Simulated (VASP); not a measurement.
A run of VASP 6.6.1 is set up as follows.

Contents of POSCAR:

```
PbSe
1.0
    0.0000000000      3.0887022193      3.0887022193
    3.0887022193      0.0000000000      3.0887022193
    3.0887022193      3.0887022193      0.0000000000
Pb Se
1 1
Direct
    0.0000000000      0.0000000000      0.0000000000
    0.5000000000      0.5000000000      0.5000000000
```

The input INCAR.step1:

```
SYSTEM = PbSe
ALGO = Normal
EDIFF = 1E-5
ENCUT = 520
GGA = PE
ISIF = 2
ISMEAR = 0
LASPH = .TRUE.
LCHARG = .FALSE.
LREAL = .FALSE.
LWAVE = .TRUE.
NBANDS = 17
NELM = 100
PREC = Accurate
SIGMA = 0.01
```

Contents of INCAR.step2:

```
SYSTEM = PbSe
AEXX = 0.25
ALGO = Normal
EDIFF = 1E-6
ENCUT = 520
GGA = PE
ISIF = 2
ISMEAR = 0
ISTART = 1
LASPH = .TRUE.
LCHARG = .FALSE.
LHFCALC = .TRUE.
LREAL = .FALSE.
LWAVE = .FALSE.
NBANDS = 17
NELM = 100
PREC = Accurate
PRECFOCK = Normal
SIGMA = 0.01
```

File KPOINTS:

```
k-points
0
G
  6 6 6
  0 0 0
```

Potentials or basis: VASP PAW PBE potentials, release 64 (Pb_d, Se).

Command:

```bash
$ cat potpaw_PBE.64/Pb_d/POTCAR potpaw_PBE.64/Se/POTCAR > POTCAR
$ cp INCAR.step1 INCAR
$ mpirun -np 1 vasp_std > vasp.out
$ cp INCAR.step2 INCAR
$ mpirun -np 1 vasp_std > vasp.out
```

Q: What does it give for the band gap on the k mesh?

A: 1.39 eV.

Q: What does it give for the pressure?

A: -0.3 GPa.

Caveat: the PAW data sets were made with another functional, which shifts forces and pressure a little; spin-orbit coupling is left out, which moves the levels of the heavy elements. A k mesh can miss the band edges.

Time and hardware: the PBE0 single point behind this (2 atoms in its input) took 1.9 h on one MPI rank of virtual AMD Turin. The host was shared, so the time is rough.
